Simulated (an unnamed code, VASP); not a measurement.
# BaF2: VASP beside the unnamed code

Contents of POSCAR:

```
BaF2
1.0
    0.0000000000      3.1180826600      3.1180826600
    3.1180826600      0.0000000000      3.1180826600
    3.1180826600      3.1180826600      0.0000000000
Ba F
1 2
Direct
    0.0000000000      0.0000000000      0.0000000000
    0.2500000000      0.2500000000      0.2500000000
    0.7500000000      0.7500000000      0.7500000000
```

File INCAR.step1:

```
SYSTEM = BaF2
ALGO = Normal ; EDIFF = 1E-5
EDIFFG = -0.01 ; ENCUT = 580
GGA = PE ; GGA_COMPAT = .False.
IBRION = 2 ; ISMEAR = -1
LASPH = .True. ; LCHARG = .False.
LREAL = .False. ; LWAVE = .True.
NELM = 120 ; NELMIN = 4
NSW = 100 ; PREC = Accurate
SIGMA = 0.02
```

The input INCAR.step2:

```
SYSTEM = BaF2
ALGO = Normal ; EDIFF = 1E-7
EDIFFG = -0.01 ; ENCUT = 580
GGA_COMPAT = .False. ; IBRION = 2
ISIF = 2 ; ISMEAR = -1
ISTART = 1 ; LASPH = .True.
LCHARG = .False. ; LMIXTAU = .True.
LREAL = .False. ; LWAVE = .False.
METAGGA = R2SCAN ; NELM = 120
NELMIN = 4 ; NSW = 50
PREC = Accurate ; SIGMA = 0.02
```

File KPOINTS:

```
k-points
0
Gamma
  8 8 8
  0 0 0
```

Input for the unnamed code:

```yaml
crystal:
  lattice:
    - [0.0, 3.11808266, 3.11808266]
    - [3.11808266, 0.0, 3.11808266]
    - [3.11808266, 3.11808266, 0.0]
  atoms:
    - { symbol: Ba, position: [0.0, 0.0, 0.0] }
    - { symbol: F, position: [0.25, 0.25, 0.25] }
    - { symbol: F, position: [0.75, 0.75, 0.75] }
  symmetry: { tolerance: 0.0003 }
hamiltonian:
  xc: r2scan
  pseudopotentials: { kind: paw, paw: { folder: soft_1 } }
basis:
  ecutwfc: 500
magnetization:
  spin_polarized: false
scf:
  occupations: { method: fermi_dirac, width: 0.02 }
kpoints:
  mp_grid: { grid: [8, 8, 8], shift: [0, 0, 0] }
  band_path:
    path:
      - [0.0, 0.0, 0.0]
      - [0.5, 0.0, 0.5]
      - [0.625, 0.25, 0.625]
      - [0.375, 0.375, 0.75]
      - [0.0, 0.0, 0.0]
      - [0.5, 0.5, 0.5]
      - [0.5, 0.25, 0.75]
      - [0.5, 0.0, 0.5]
    npoints: 10
output:
  forces: true
  stress: true
  eigenvalues: true
  write_potential: true
  elf: true
  volumetric_format: npy
  dos: { e_range: [-12, 8], de: 0.05 }
relax:
  max_steps: 30
```

Alike in both runs: task relaxation of the atoms; functional r2SCAN; k mesh 8 × 8 × 8; occupations fermi-dirac, width 0.02 eV; no spin polarisation.

|  | VASP | unnamed code |
| --- | --- | --- |
| version | VASP 6.6.1 | unnamed code |
| potentials or method | VASP PAW PBE potentials, release 64 (Ba_sv, F) | PAW plane waves |
| plane-wave cutoff (eV) | 580 | 500 |
| valence electrons in the cell | 24 | 24 |

```tsv
	VASP	unnamed code	unnamed code less VASP
gap on the k mesh at the Fermi level, each at its own relaxed structure (eV)	7.26	7.33	+0.073
```

VASP's potentials were made for PBE, not for r2SCAN. The unnamed code's warnings: stress scf threshold loose.

Spin-orbit coupling is off throughout. Noted on VASP's run: the relaxation stopped at its first step, so nothing moved.

How long it took:

- unnamed code: 4.9 s of wall time on 2 threads of an Intel Xeon Platinum 8488C (Sapphire Rapids), started by `dft run input.yaml --threads 2 --pin off --max-ram 5632MiB --backend cpu --events-out ev --progress --plain --runs-dir out`.

Each time is that of a single run on a shared host, so it is rough. The unnamed code's time covers its whole relaxation. The unnamed code was a development build.
